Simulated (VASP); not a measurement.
Runs of VASP 6.6.1 on ZnS. The structure is that of space group F-43m (No. 216), or close to it. The cells are those of the table. 

```csv
task,cell,k mesh,smearing,gap on the mesh (eV),pressure (GPa)
single point,"a = 4.039 Å, angles 60.0°, 2 atoms",6 × 6 × 6,gaussian 0.1 eV,(a),-9.8
relaxation of cell and atoms,"relaxed from a = 3.792 Å, angles 60.0°, 2 atoms",10 × 10 × 10,gaussian 0.02 eV,2.08,-0.1
relaxation of cell and atoms,"relaxed from a = 4.039 Å, angles 60.0°, 2 atoms",6 × 6 × 6,gaussian 0.1 eV,2.08,0.0
single point,"a = 3.788 Å, angles 60.0°, 2 atoms",10 × 10 × 10,gaussian 0.02 eV,2.09,0.2
single point,"a = 3.792 Å, angles 60.0°, 2 atoms",6 × 6 × 6,gaussian 0.1 eV,2.08,-0.1
```

Alike in all rows: level PBEsol; potentials or basis VASP PAW PBE potentials, release 64 (Zn, S); no spin polarisation; cutoff (eV) 500.

Fill in the values left out.

(a) 1.30.

Caveats: the PAW data sets were made with another functional, which shifts forces and pressure a little; the cell stands under tension (at least some runs); the relaxation stopped at its first step, so nothing moved (at least some runs).

Wall time of the runs with 2 atoms in the input: PBEsol single point (3 runs), 20 to 54 s each; PBEsol cell relaxation (2 runs), 47 to 54 s each. They ran on one MPI rank of AMD EPYC 7R43 (Zen 3). Launch command: `mpirun -np 1 vasp_std > vasp.out`. Each time covers all that its run computed. The hosts were shared with other jobs.
